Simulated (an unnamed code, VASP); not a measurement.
# One calculation of BN, two programs

POSCAR

```
BN
1.0
    2.6034859088     -2.7115959408      0.0000000000
    2.6034859088      2.7115959408      0.0000000000
    0.0000000000      0.0000000000      2.6067967638
B N
1 1
Direct
    0.5000000000      0.5000000000      0.0000000000
    0.5000000000      0.5000000000      0.5000000000
```

The input INCAR.step1:

```
PREC     = Accurate       # precision mode
ENCUT    = 600            # plane-wave cutoff, eV
ISMEAR   = 0              # smearing method
SIGMA    = 0.02           # smearing width, eV
LREAL    = False          # projectors in reciprocal space
LASPH    = True           # aspherical terms in the spheres
NELM     = 100            # most SCF steps
GGA      = PE             # functional
ALGO     = Normal         # electronic algorithm
EDIFF    = 1E-4           # SCF threshold, eV
LWAVE    = True           # write WAVECAR
LCHARG   = False          # write CHGCAR
```

Contents of INCAR.step2:

```
PREC     = Accurate       # precision mode
ENCUT    = 600            # plane-wave cutoff, eV
EDIFF    = 1E-7           # SCF threshold, eV
ISMEAR   = 0              # smearing method
SIGMA    = 0.02           # smearing width, eV
LREAL    = False          # projectors in reciprocal space
LASPH    = True           # aspherical terms in the spheres
NELM     = 100            # most SCF steps
ALGO     = Normal         # electronic algorithm
ISIF     = 3              # what is computed and relaxed
LWAVE    = False          # write WAVECAR
LCHARG   = False          # write CHGCAR
METAGGA  = R2SCAN         # meta-GGA
LMIXTAU  = True         
IBRION   = 2              # ionic algorithm
NSW      = 100            # ionic steps
EDIFFG   = -0.01          # ionic threshold
ISTART   = 1
```

KPOINTS

```
Automatic mesh
0
Gamma
  6 6 10
```

Input for the unnamed code:

```yaml
crystal:
  lattice:
    - [2.6034859088, -2.7115959408, 0.0]
    - [2.6034859088, 2.7115959408, 0.0]
    - [0.0, 0.0, 2.6067967638]
  atoms:
    - { symbol: B, position: [0.5, 0.5, 0.0] }
    - { symbol: "N", position: [0.5, 0.5, 0.5] }
basis:
  ecutwfc: 500
kpoints:
  mp_grid: { grid: [6, 6, 10] }
hamiltonian:
  xc: r2scan
scf:
  occupations: { method: gaussian, width: 0.02 }
output:
  forces: true
  stress: true
  eigenvalues: true
relax:
  adjacent_minimum: "off"
  f_tol: 0.01
  max_steps: 80
  cell: { stress_tol: 0.05 }
```

Alike in both runs: task relaxation of cell and atoms; functional r2SCAN; k mesh 6 × 6 × 10; occupations gaussian, width 0.02 eV; no spin polarisation.

|  | VASP | unnamed code |
| --- | --- | --- |
| version | VASP 6.6.1 | unnamed code |
| potentials or method | VASP PAW PBE potentials, release 64 (B, N) | scalar-relativistic, plane waves, PAW |
| plane-wave cutoff (eV) | 600 | 500 |
| valence electrons in the cell | 8 | 8 |

The unnamed code gave:

```
gap on the k mesh at the Fermi level, each at its own relaxed structure (eV)  : 3.49
relaxed volume (Å³/atom)                                                      : 19.32
relaxed length of the cell vector where the two differ most in proportion (Å) : 3.852
```

Question: Which values does VASP return?

Answer: gap on the k mesh at the Fermi level, each at its own relaxed structure (eV): 3.46; relaxed volume (Å³/atom): 18.84; relaxed length of the cell vector where the two differ most in proportion (Å): 3.806.

VASP's potentials were made for PBE, not for r2SCAN.

How long it took:

- unnamed code: 19 s of wall time on 1 thread of an Arm Neoverse V2, started by `dft run input.yaml --threads 1 --pin off --max-ram 3072MiB --backend cpu --events-out ev --progress --plain --runs-dir out`.

Each time is that of a single run on a host shared with other jobs, which can slow it. The unnamed code's time covers its whole relaxation, of 5 steps. The unnamed code was a development build. These times show the scale of the cost.
